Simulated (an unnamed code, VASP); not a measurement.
## One calculation of HPt12, two programs

The input INCAR:

```
PREC = Accurate
ENCUT = 520
EDIFF = 1E-6
ISMEAR = 0
SIGMA = 0.1
LREAL = F
LASPH = T
NELM = 80
ALGO = Normal
ISIF = 2
LWAVE = F
LCHARG = F
LDIPOL = T
IDIPOL = 3
DIPOL = 0.5 0.5 0.471
GGA = PE
IVDW = 12
NBANDS = 72
```

The input KPOINTS:

```
Automatic mesh
0
Gamma
  4 4 1
```

Contents of POSCAR:

```
HPt12
1.0
    5.5557316926      0.0000000000      0.0000000000
   -2.7778658463      4.8114047824      0.0000000000
    0.0000000000      0.0000000000     22.5362359316
Pt H
12 1
Direct
    0.3333333333      0.1666666667      0.3549838591
    0.3333333333      0.6666666667      0.3549838591
    0.8333333333      0.1666666667      0.3549838591
    0.8333333333      0.6666666667      0.3549838591
    0.6663322127      0.3326644255      0.4577928360
    0.6663322127      0.8336677873      0.4577928360
    0.1666666667      0.3333333333      0.4570761612
    0.1673355745      0.8336677873      0.4577928360
   -0.0001437585      0.5001437585      0.5589868580
   -0.0001437585     -0.0002875170      0.5589868580
    0.5002875170      0.5001437585      0.5589868580
    0.5000000000      0.0000000000      0.5639964871
    0.5000000000      0.0000000000      0.6328668695
```

Input for the unnamed code:

```yaml
crystal:
  lattice:
    - [5.5557316926, 0.0, 0.0]
    - [-2.7778658463, 4.8114047824, 0.0]
    - [0.0, 0.0, 22.5362359316]
  atoms:
    - { symbol: Pt, position: [0.3333333333, 0.1666666667, 0.3549838591] }
    - { symbol: Pt, position: [0.3333333333, 0.6666666667, 0.3549838591] }
    - { symbol: Pt, position: [0.8333333333, 0.1666666667, 0.3549838591] }
    - { symbol: Pt, position: [0.8333333333, 0.6666666667, 0.3549838591] }
    - { symbol: Pt, position: [0.6663322127, 0.3326644255, 0.457792836] }
    - { symbol: Pt, position: [0.6663322127, 0.8336677873, 0.457792836] }
    - { symbol: Pt, position: [0.1666666667, 0.3333333333, 0.4570761612] }
    - { symbol: Pt, position: [0.1673355745, 0.8336677873, 0.457792836] }
    - { symbol: Pt, position: [-0.0001437585, 0.5001437585, 0.558986858] }
    - { symbol: Pt, position: [-0.0001437585, -0.000287517, 0.558986858] }
    - { symbol: Pt, position: [0.500287517, 0.5001437585, 0.558986858] }
    - { symbol: Pt, position: [0.5, 0.0, 0.5639964871] }
    - { symbol: H, position: [0.5, 0.0, 0.6328668695] }
basis:
  ecutwfc: 420
kpoints:
  mp_grid: { grid: [4, 4, 1] }
hamiltonian:
  xc: pbe
  dispersion: d3bj
scf:
  occupations: { method: gaussian, width: 0.1 }
output:
  forces: true
  eigenvalues: true
  write_density: true
  volumetric_format: npy
efield:
  axis: 3
  dipole_correction: true
  ramp_width: 0.04
```

Alike in both runs: task single point; functional PBE; dispersion D3(BJ); k mesh 4 × 4 × 1; occupations gaussian, width 0.1 eV; no spin polarisation.

|  | VASP | unnamed code |
| --- | --- | --- |
| version | VASP 6.6.1 | unnamed code |
| potentials or method | VASP PAW PBE potentials, release 64 (Pt, H) | scalar-relativistic, plane waves, PAW |
| plane-wave cutoff (eV) | 520 | 420 |
| valence electrons in the cell | 121 | 217 |

```csv
,VASP,unnamed code,unnamed code less VASP
gap on the k mesh at the Fermi level (eV),none,none,-
rms of the force components (eV/Å),0.056,0.055,-0.0009
```

Atom by atom the forces differ by 0.018 eV/Å (rms over components). A gap of «none» marks a metal or a gap that the smearing closes. VASP's potentials hold 121 valence electrons a cell and the unnamed code's 217, so a difference there can come from the potentials and not from the codes.

Spin-orbit coupling is off throughout.

Cost of the runs:

- unnamed code: 3.4 s of wall time on 8 threads of an Intel Xeon Platinum 8488C (Sapphire Rapids), started by `dft run input.yaml --threads 8 --pin off --max-ram 20480MiB --backend cpu --events-out ev --progress --plain --runs-dir out`.

Each time is that of a single run on a host shared with other jobs, which can slow it. A time includes anything else that the run computed. The unnamed code was a development build. These times show the scale of the cost.
